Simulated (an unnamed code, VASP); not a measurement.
VN2: VASP beside the unnamed code

File INCAR:

```
PREC = Accurate
ENCUT = 520
EDIFF = 1E-6
ISMEAR = 0
SIGMA = 0.1
LREAL = F
LASPH = T
NELM = 100
ALGO = Normal
ISIF = 2
LWAVE = F
LCHARG = F
GGA = PS
NBANDS = 32
```

KPOINTS

```
Automatic mesh
0
Gamma
  1 1 1
```

Contents of POSCAR:

```
VN2
1.0
   -2.1920233894      2.1991763020      2.4806609728
    2.1557280436     -2.2182887917      2.4658272371
    2.1603039889      2.1865693912     -2.4971605363
V N
2 4
Direct
    0.2165747823      0.2259589149     -0.0436031230
    0.7353071408      0.7427617919     -0.0219732830
    0.1090856213      0.6117064723      0.7149910223
    0.6278490866      0.8840616273      0.4931152238
    0.8668584183      0.3589550303      0.2489834125
    0.3663228169      0.1069604857      0.4991519374
```

Input for the unnamed code:

```yaml
crystal:
  lattice:
    - [-2.1920233894, 2.199176302, 2.4806609728]
    - [2.1557280436, -2.2182887917, 2.4658272371]
    - [2.1603039889, 2.1865693912, -2.4971605363]
  atoms:
    - { symbol: V, position: [0.2165747823, 0.2259589149, -0.043603123] }
    - { symbol: V, position: [0.7353071408, 0.7427617919, -0.021973283] }
    - { symbol: "N", position: [0.1090856213, 0.6117064723, 0.7149910223] }
    - { symbol: "N", position: [0.6278490866, 0.8840616273, 0.4931152238] }
    - { symbol: "N", position: [0.8668584183, 0.3589550303, 0.2489834125] }
    - { symbol: "N", position: [0.3663228169, 0.1069604857, 0.4991519374] }
basis:
  ecutwfc: 420
kpoints:
  mp_grid: { grid: [1, 1, 1] }
hamiltonian:
  xc: pbesol
scf:
  occupations: { method: gaussian, width: 0.1 }
output:
  forces: true
  stress: true
  eigenvalues: true
```

Change from the starting cell: kmesh displaced: [1, 1, 1] Gamma-centred.

Alike in both runs: task single point; functional PBEsol; k mesh 1 × 1 × 1; occupations gaussian, width 0.1 eV; no spin polarisation.

|  | VASP | unnamed code |
| --- | --- | --- |
| version | VASP 6.6.1 | unnamed code |
| potentials or method | VASP PAW PBE potentials, release 64 (V_sv, N), cutoff 520 eV | scalar-relativistic, plane waves, PAW |
| valence electrons in the cell | 46 | 46 |

The unnamed code gave:

* gap on the k mesh at the Fermi level (eV): 1.76
* least direct gap on the mesh (eV): 1.76
* pressure (GPa): -15.8
* traceless stress, the component that is largest in VASP (GPa): 18.45
* rms of the force components (eV/Å): 1.246

**Question.** What did VASP give for the same quantities?

**Answer.** gap on the k mesh at the Fermi level (eV): 1.74; least direct gap on the mesh (eV): 1.74; pressure (GPa): -15.2; traceless stress, the component that is largest in VASP (GPa): 18.37; rms of the force components (eV/Å): 1.241.

VASP's potentials were made for PBE, not for PBEsol. Atom by atom the forces differ by 0.017 eV/Å (rms over components).

The k mesh is coarse, so the values compare programs but aren't converged.

How long it took:

|  | VASP | unnamed code |
| --- | --- | --- |
| wall time | not given | 1.8 s |
| run on | 1 core | 1 thread |
| processor | AMD EPYC 9R45 (Zen 5) | Intel Xeon at 2.5 GHz (Skylake/Cascade Lake) |
| launch command | `mpirun -np 1 vasp_gam > vasp.out` | `dft run input.yaml --threads 1 --pin off --max-ram 2560MiB --backend cpu --events-out ev --progress --plain --runs-dir out` |

Each run was timed once on a shared host, so it is rough. A run may also have computed things that aren't shown. The unnamed code was a development build.
